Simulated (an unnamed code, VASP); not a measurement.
## Ge: VASP beside the unnamed code

```
Ge
1.0
     1.50844   -2.63024    0.00000
     1.50844    2.63024    0.00000
     0.00000    0.00000    4.60067
Ge
2
Direct
  0.66655 0.33345 0.25000
  0.33345 0.66655 0.75000
```

Alike in both runs: task single point; functional PBEsol; k mesh 20 × 20 × 12; occupations gaussian, width 0.15 eV; no spin polarisation.

```csv
,VASP,unnamed code
version,VASP 6.6.1,unnamed code
potentials or method,"VASP PAW PBE potentials, release 64 (Ge_d)","scalar-relativistic, plane waves, PAW"
plane-wave cutoff (eV),520,420
valence electrons in the cell,28,28
```

```csv
,VASP,unnamed code,unnamed code less VASP
gap on the k mesh at the Fermi level (eV),none,none,-
pressure (GPa),0.8,0.8,-0.06
"traceless stress, the component that is largest in VASP (GPa)",2.98,2.97,-0.009
```

VASP's potentials were made for PBE, not for PBEsol. A gap of «none» marks a metal or a gap that the smearing closes. With one functional, cell and mesh, what is left measures potentials, basis and numerics.

How long it took:

|  | VASP | unnamed code |
| --- | --- | --- |
| wall time | not given | 17 s |
| run on | 1 core | 1 thread |
| processor | Intel Xeon 8259CL | Intel Xeon at 2.7 GHz |
| launch command | `mpirun -np 1 vasp_std > vasp.out` | `dft run input.yaml --threads 1 --pin off --max-ram 2560MiB --backend cpu --events-out ev --progress --plain --runs-dir out` |

Each time is that of a single run on a shared host, so it is rough. A run may also have computed things that aren't shown. The unnamed code was a development build.
